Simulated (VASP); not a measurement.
# Ag (Pm-3m) in VASP: notebook

Runs on Ag. Level: PBE. Tasks: single point.

All numbers are computed with VASP 6.6.1; they aren't measurements. Logs are shortened: lines on timing, memory, paths and dates and some standing lists are left out, and cuts for length are marked.

## Step 1: The cell of the first run

Symmetry: Pm-3m, No. 221, cubic system. The conventional cell has a = 2.779 Å, b = 2.779 Å, c = 2.779 Å, α = 90.00°, β = 90.00°, γ = 90.00°. Within 3.7 Å of Ag (site symmetry m-3m) lie 6 Ag at 2.78 Å.

## Step 2: Single point, PBE (volume scaled by 1.03)

INCAR

```
SYSTEM = Ag
  PREC = Accurate
  ENCUT = 520
  EDIFF = 1E-7
  ISMEAR = -1
  SIGMA = 0.05
  LREAL = .FALSE.
  LASPH = .TRUE.
  NELM = 100
  ALGO = Normal
  ISIF = 2
  LWAVE = .FALSE.
  LCHARG = .FALSE.
  GGA = PE
  NBANDS = 12
```

KPOINTS

```
regular mesh
0
G
  12 12 12
  0 0 0
```

POSCAR

```
Ag
1.0
    2.7786983616      0.0000000000      0.0000000000
    0.0000000000      2.7786983616      0.0000000000
    0.0000000000      0.0000000000      2.7786983616
Ag
1
Direct
    0.0000000000      0.0000000000      0.0000000000
```

Potentials or basis: VASP PAW PBE potentials, release 64 (Ag).

The run is started by

```bash
$ cat potpaw_PBE.64/Ag/POTCAR > POTCAR
$ mpirun -np 1 vasp_std > vasp.out
```

OUTCAR:

```text
SYSTEM = Ag
   PREC = Accurate
   ENCUT = 520
   EDIFF = 1E-7
   ISMEAR = -1
   LREAL = .FALSE.
   LASPH = .TRUE.
   NELM = 100
   ISIF = 2
   GGA = PE

 ion  position               nearest neighbor table
   1  0.000  0.000  0.000-

  LATTYP: Found a simple cubic cell.
 ALAT       =     2.7786983616

  Lattice vectors:

 A1 = (   2.7786983616,   0.0000000000,   0.0000000000)
 A2 = (   0.0000000000,   2.7786983616,   0.0000000000)
 A3 = (   0.0000000000,   0.0000000000,   2.7786983616)

Analysis of symmetry for initial positions (statically):
=====================================================================
 Subroutine PRICEL returns:
 Original cell was already a primitive cell.

 Routine SETGRP: Setting up the symmetry group for a
 simple cubic supercell.

 Subroutine GETGRP returns: Found 48 space group operations
 (whereof 48 operations were pure point group operations)
 out of a pool of 48 trial point group operations.

The static configuration has the point symmetry O_h .

Analysis of symmetry for dynamics (positions and initial velocities):
=====================================================================
 Subroutine PRICEL returns:
 Original cell was already a primitive cell.

 Routine SETGRP: Setting up the symmetry group for a
 simple cubic supercell.

 Subroutine GETGRP returns: Found 48 space group operations
 (whereof 48 operations were pure point group operations)
 out of a pool of 48 trial point group operations.

The dynamic configuration has the point symmetry O_h .

 Subroutine INISYM returns: Found 48 space group operations
 (whereof 48 operations are pure point group operations),
 and found     1 'primitive' translations

----------------------------------------------------------------------------------------

                                     Primitive cell

  volume of cell :      21.4548

  direct lattice vectors                    reciprocal lattice vectors
     2.778698362  0.000000000  0.000000000     0.359880732  0.000000000  0.000000000
     0.000000000  2.778698362  0.000000000     0.000000000  0.359880732  0.000000000
     0.000000000  0.000000000  2.778698362     0.000000000  0.000000000  0.359880732

  length of vectors
     2.778698362  2.778698362  2.778698362     0.359880732  0.359880732  0.359880732

  position of ions in fractional coordinates (direct lattice)
     0.000000000  0.000000000  0.000000000

  ion indices of the primitive-cell ions
   primitive index   ion index
[... 74 lines left out ...]
   LREAL  =      F    real-space projection
   EDIFFG = 0.1E-05   stopping-criterion for IOM
   NSW    =      0    number of steps for IOM
   IBRION =     -1    ionic relax: 0-MD 1-quasi-New 2-CG
   NFREE  =      0    steps in history (QN), initial steepest desc. (CG)
   ISIF   =      2    stress and relaxation
   ISYM   =      2    0-nonsym 1-usesym 2-fastsym
   POTIM  = 0.5000    time-step for ionic-motion
   TEBEG  =    0.0;   TEEND  =   0.0 temperature during run
   PSTRESS=    0.0 pullay stress
   NELECT =      11.0000    total number of electrons
   NUPDOWN=      -1.0000    fix difference up-down
   EMIN   =  10.00;   EMAX   =-10.00  energy-range for DOS
   EFERMI =   0.00;   METHOD = LEGACY
   ISMEAR =    -1;   SIGMA  =   0.05  broadening in eV -4-tet -1-fermi 0-gaus
   EFERMI_NEDOS =   21; number of points for ismear=-14 and -15
   IALGO  =     38    algorithm
   IMIX   =      4    mixing-type and parameters
     AMIX     =   0.40;   BMIX     =  1.00
     AMIX_MAG =   1.60;   BMIX_MAG =  1.00
  volume/ion in A,a.u.               =      21.45       144.78
  Fermi-wavevector in a.u.,A,eV,Ry     =   1.310281  2.476071 23.358963  1.716835
  Thomas-Fermi vector in A             =   2.440822
   LORBIT       =      0    0 simple, 1 ext, 2 COOP (PROOUT), +10 PAW based schemes
   GGA     = PE    functional components
[... 5 lines left out ...]
 non-spin polarized calculation
  energy-cutoff  :      520.00
  volume of cell :       21.45
 maximum number of plane-waves:       592
 NGX is ok and might be reduce to    24
   NGX = 11   NGY = 11   NGZ = 11

 number of electron      11.0000002 magnetization

 Free energy of the ion-electron system (eV)
  ---------------------------------------------------
  ext. energy  EPLUGINS =         0.00000000
  ---------------------------------------------------
  free energy    TOTEN  =        -2.38255105 eV

  energy without entropy =       -2.37916045  energy(sigma->0) =       -2.38085575

 E-fermi :   5.5692     XC(G=0): -10.8013

 val. band max:        5.4940379878   @ k =   0.4167   0.2500   0.0000
 cond. band min:       5.6294509428   @ k =   0.3333   0.3333   0.1667
 fundamental gap:      0.1354129550
 Fermi energy:         5.5691996555

 k-point     1 :       0.0000    0.0000    0.0000
  band No.  band energies     occupation
      1      -0.5987      2.00000
      2       0.0268      2.00000
      3       0.0268      2.00000
      4       2.7727      2.00000
      5       2.7727      2.00000
      6       2.7727      2.00000
      7      19.2533      0.00000
      8      19.2533      0.00000
      9      19.2533      0.00000
     10      24.1685      0.00000
     11      24.1685      0.00000
     12      24.5555      0.00000
[... 331 lines left out ...]
 k-point    24 :       0.4167    0.3333    0.0000
  band No.  band energies     occupation
      1       0.4701      2.00000
      2       0.6289      2.00000
      3       2.0558      2.00000
      4       2.2267      2.00000
      5       2.5396      2.00000
      6       6.3562      0.00000
      7      10.0138      0.00000
      8      14.7465      0.00000
      9      17.9587      0.00000
     10      25.2326      0.00000
     11      26.8402      0.00000
     12      27.6357      0.00000

 [... further k-points ...]

------------------------ aborting loop because EDIFF is reached ----------------------------------------

  FORCE on cell =-STRESS in cart. coord.  units (eV):
  Direction    XX          YY          ZZ          XY          YZ          ZX
  --------------------------------------------------------------------------------------
  -------------------------------------------------------------------------------------
  Total       -0.2528431     -0.2528431     -0.2528431     -0.0000000      0.0000000      0.0000000
  in kB      -18.8815445    -18.8815445    -18.8815445     -0.0000000      0.0000000      0.0000000
  external PRESSURE =     -18.8815445 kB  Pullay stress =       0.0000000 kB

 VOLUME and BASIS-vectors are now :
 -----------------------------------------------------------------------------
  energy-cutoff  :      520.00
  volume of cell :       21.45
      direct lattice vectors                 reciprocal lattice vectors
     2.778698362  0.000000000  0.000000000     0.359880732  0.000000000  0.000000000
     0.000000000  2.778698362  0.000000000     0.000000000  0.359880732  0.000000000
     0.000000000  0.000000000  2.778698362     0.000000000  0.000000000  0.359880732

 POSITION                                       TOTAL-FORCE (eV/Angst)
 -----------------------------------------------------------------------------------
      0.00000      0.00000      0.00000         0.000000      0.000000      0.000000
 -----------------------------------------------------------------------------------
    total drift:                                0.000000     -0.000000      0.000000

  FREE ENERGIE OF THE ION-ELECTRON SYSTEM (eV)
  ---------------------------------------------------
  free  energy   TOTEN  =        -2.3825510501 eV

  energy  without entropy=       -2.3791604515  energy(sigma->0) =       -2.38085575
```

It took 8.3 s on 1 thread of Intel Xeon 6975P-C (Granite Rapids), shared host; peak memory 0.14 GiB.

Results:

```yaml
Free_energy: -2.3826 eV
Pressure: -1.9 GPa
```

## Step 3: Single point, PBE (volume scaled by 1.06)

INCAR

```
  ALGO = Normal
  EDIFF = 1E-6
  ENCUT = 520
  GGA = PE
  ISIF = 2
  ISMEAR = -1
  LASPH = T
  LCHARG = F
  LREAL = F
  LWAVE = F
  NBANDS = 12
  NELM = 60
  PREC = Accurate
  SIGMA = 0.05
```

KPOINTS

```
k-points
0
Gamma
  12 12 12
```

POSCAR

```
Ag
1.0
    2.8054182542      0.0000000000      0.0000000000
    0.0000000000      2.8054182542      0.0000000000
    0.0000000000      0.0000000000      2.8054182542
Ag
1
Direct
    0.0000000000      0.0000000000      0.0000000000
```

Potentials or basis: VASP PAW PBE potentials, release 64 (Ag).

The run is started by

```bash
$ cat potpaw_PBE.64/Ag/POTCAR > POTCAR
$ mpirun -np 1 vasp_std > vasp.out
```

Run time: 8.1 s. Hardware: 1 thread of Intel Xeon 6975P-C (Granite Rapids), shared host; peak memory 0.15 GiB.

Results (log left out):

```yaml
Free_energy: -2.3725 eV
Pressure: -3.3 GPa
```

Levels at points of the mesh, in eV from the Fermi level:
| k point | band 2 | band 3 | band 4 | band 5 | band 6 | band 7 | band 8 | band 9 |
| --- | --- | --- | --- | --- | --- | --- | --- | --- |
| (0.00, 0.00, 0.00) | -5.42 | -5.42 | -2.80 | -2.80 | -2.80 | 13.47 | 13.47 | 13.47 |
| (0.50, 0.00, 0.00) | -4.88 | -3.64 | -3.64 | -2.73 | -0.32 | 1.41 | 16.72 | 18.29 |
| (0.50, 0.50, 0.00) | -4.73 | -3.49 | -3.49 | -2.13 | 3.79 | 3.79 | 6.77 | 9.15 |
| (0.50, 0.50, 0.50) | -4.92 | -4.92 | -2.08 | -2.08 | 8.08 | 8.08 | 8.08 | 10.14 |
